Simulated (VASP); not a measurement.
ScRu3:

```
CELL_PARAMETERS angstrom
3.93844 0.00000 0.00000
0.00000 3.93844 0.00000
0.00000 0.00000 3.93844
ATOMIC_POSITIONS crystal
Sc 0.00000 0.00000 0.00000
Ru 0.00000 0.50000 0.50000
Ru 0.50000 0.00000 0.50000
Ru 0.50000 0.50000 0.00000
```

```yaml
Program: VASP 6.6.1
Task: relaxation of cell and atoms
Functional: PBE
Dispersion: D3(BJ)
Potentials_or_basis: VASP PAW PBE potentials, release 64 (Sc_sv, Ru_pv)
Cutoff: 600 eV
k_mesh: 6 × 6 × 6
Occupations: fermi-dirac, width 0.1 eV
Spin: no spin polarisation
```

At the start: pressure -7.8 GPa; volume 15.27 Å³/atom.

Where does the relaxation end?

Over 3 steps the energy falls by 14.7 meV/atom and the volume is 14.70 Å³/atom (-3.7 %); space group Pm-3m (No. 221, to 0.1 Å) before and after.

Step by step:
| step | energy change (eV) | largest force (eV/Å) | pressure (GPa) | volume (Å³) |
| --- | --- | --- | --- | --- |
| 1 | 0.0000 | 0.0000 | -7.82 | 61.09 |
| 2 | 0.1562 | 0.0000 | 18.30 | 54.74 |
| 3 | -0.0588 | 0.0000 | -0.19 | 58.81 |

Final structure:
```yaml
crystal:
  lattice:
    - [3.88883, 0.00000, 0.00000]
    - [0.00000, 3.88883, 0.00000]
    - [0.00000, 0.00000, 3.88883]
  atoms:
    - { symbol: Sc, position: [0.00000, 0.00000, 0.00000] }
    - { symbol: Ru, position: [0.00000, 0.50000, 0.50000] }
    - { symbol: Ru, position: [0.50000, 0.00000, 0.50000] }
    - { symbol: Ru, position: [0.50000, 0.50000, 0.00000] }
```

Run time: the PBE+D3(BJ) cell relaxation behind this (4 atoms in its input) took 65 s on one MPI rank of AMD EPYC 9R45 (Zen 5). The command was `mpirun -np 1 vasp_std > vasp.out`. The host was shared, so the time is rough.
